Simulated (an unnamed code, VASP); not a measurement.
Se: VASP beside the unnamed code

```
Se
1.0
     4.35517    0.06533    0.06533
    -2.12101    3.73902    0.02391
     0.07424    0.07424    4.94945
Se
3
Cartesian
  0.9574 0.0265 0.8391
  -0.3984 0.8732 4.1297
  1.7865 3.0159 2.5446
```

Change from the starting cell: equal xy, yz and zx shear strains of +3 %, crystal datasets.

Alike in both runs: task electric field gradients; functional LDA; k mesh 8 × 8 × 6; occupations fermi-dirac, width 0.03 eV; no spin polarisation.

|  | VASP | unnamed code |
| --- | --- | --- |
| version | VASP 6.6.1 | unnamed code |
| potentials or method | VASP PAW LDA potentials, release 64 (Se), cutoff 520 eV | all-electron PAW with datasets made for the crystal, scalar-relativistic |

The unnamed code gave:

```
pressure (GPa)                                                : 1.5
traceless stress, the component that is largest in VASP (GPa) : 1.44
rms of the force components (eV/Å)                            : 0.583
size of Vzz on the site where it differs most (V/Å²)          : 523.8
```

Task: What did VASP give for the same quantities?

Result: Pressure (GPa): 1.7; traceless stress, the component that is largest in VASP (GPa): 1.55; rms of the force components (eV/Å): 0.619; size of Vzz on the site where it differs most (V/Å²): 502.6.

LDA's correlation is that of Perdew and Zunger in VASP and of Perdew and Wang (1992) in the unnamed code. Atom by atom the forces differ by 0.037 eV/Å (rms over components). The unnamed code ran all-electron here, and VASP with PAW potentials.

Time and hardware:

- unnamed code: 43 s of wall time on 1 thread of an Arm Neoverse V1, started by `dft run input.yaml --threads 1 --pin off --max-ram 6144MiB --backend cpu --events-out ev --progress --plain --runs-dir out`.

Each time is that of a single run on a shared host, so it is rough. A time includes anything else that the run computed. The unnamed code was a development build. These times show the scale of the cost.
